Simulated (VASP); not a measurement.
A run of VASP 6.6.1 is set up as follows.

File INCAR:

```
PREC     = Accurate       # precision mode
ENCUT    = 600            # plane-wave cutoff, eV
EDIFF    = 1E-6           # SCF threshold, eV
ISMEAR   = 0              # smearing method
SIGMA    = 0.05           # smearing width, eV
LREAL    = False          # projectors in reciprocal space
LASPH    = True           # aspherical terms in the spheres
NELM     = 200            # most SCF steps
ALGO     = Normal         # electronic algorithm
ISIF     = 2              # what is computed and relaxed
LWAVE    = False          # write WAVECAR
LCHARG   = False          # write CHGCAR
ISPIN    = 2              # spin polarisation
MAGMOM   = 7.56 -0.05     # initial moments
LORBIT   = 11             # projections on sites
NUPDOWN  = 7.0            # fixed moment
LMAXMIX  = 6              # l up to which the mixer works
LDAU     = True           # DFT+U
LDAUTYPE = 2            
LDAUL    = 3 -1           # shell
LDAUU    = 1 0            # U, eV
LDAUJ    = 0 0          
LDAUPRINT= 1            
GGA      = CA             # functional
NBANDS   = 22             # bands
GGA_COMPAT= False
```

Contents of KPOINTS:

```
regular mesh
0
Gamma
  6 6 6
```

POSCAR

```
GdN
1.0
    2.9935546500      0.0000000000      0.0000000000
    0.0000000000      2.9935546500      0.0000000000
    0.0000000000      0.0000000000      2.9935546500
Gd N
1 1
Direct
    0.0000000000      0.0000000000      0.0000000000
    0.5000000000      0.5000000000      0.5000000000
```

Potentials or basis: VASP PAW PBE potentials, release 64 (Gd, N).

Launch:

```bash
$ cat potpaw_PBE.64/Gd/POTCAR potpaw_PBE.64/N/POTCAR > POTCAR
$ mpirun -np 1 vasp_std > vasp.out
```

Task: Predict the pressure.

Result: -4.8 GPa.

Eigenvalues of the final occupation matrices:
```csv
site,spin,trace,eigenvalues
site 1 f,1,6.91,0.98 0.98 0.98 0.99 0.99 0.99 0.99
site 1 f,2,0.16,0.01 0.01 0.01 0.02 0.02 0.02 0.07
```

Caveat: the cell stands under tension; the PAW data sets were made with another functional, which shifts forces and pressure a little; spin-orbit coupling is left out, which moves the levels of the heavy elements; the total moment is fixed, so each spin has its own Fermi level and the state may be an excited one; a cell with one magnetic atom can't hold antiferromagnetic order, which such compounds often take.

Time and hardware: the LDA+U single point behind this (2 atoms in its input) took 41 s (wall time) on one MPI rank of Intel Xeon 8481C. The host was shared with other jobs, which can slow a run.
